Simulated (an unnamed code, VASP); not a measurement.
# S: VASP beside the unnamed code

```
CELL_PARAMETERS angstrom
5.74080 0.00000 0.00000
0.00000 5.74080 0.00000
0.00000 0.00000 3.24767
ATOMIC_POSITIONS crystal
S 0.87592 0.87592 0.50000
S 0.12408 0.12408 0.50000
S 0.37592 0.62408 0.00000
S 0.62408 0.37592 0.00000
```

Alike in both runs: task single point; functional PBEsol; k mesh 8 × 8 × 14; occupations gaussian, width 0.1 eV; no spin polarisation.

|  | VASP | unnamed code |
| --- | --- | --- |
| version | VASP 6.6.1 | unnamed code |
| potentials or method | VASP PAW PBE potentials, release 64 (S) | scalar-relativistic, plane waves, PAW |
| plane-wave cutoff (eV) | 520 | 420 |
| valence electrons in the cell | 24 | 24 |

```csv
,VASP,unnamed code,unnamed code less VASP
gap on the k mesh at the Fermi level (eV),none,none,-
pressure (GPa),-8.5,-8.2,+0.24
"traceless stress, the component that is largest in VASP (GPa)",2.09,1.88,-0.212
rms of the force components (eV/Å),1.448,1.385,-0.0627
```

VASP's potentials were made for PBE, not for PBEsol. Atom by atom the forces differ by 0.063 eV/Å (rms over components). A gap of «none» marks a metal or a gap that the smearing closes. The functional is the same, so the differences come from potentials, cutoffs and numerics.

Cost of the runs:

- unnamed code: 5.5 s of wall time on 1 thread (processor not recorded), started by `dft run input.yaml --threads 1 --pin off --max-ram 1331MiB --backend cpu --events-out ev --progress --plain --runs-dir out`.

Each run was timed once on a host shared with other jobs, which can slow it. A time includes anything else that the run computed. The unnamed code was a development build. These times show the scale of the cost.
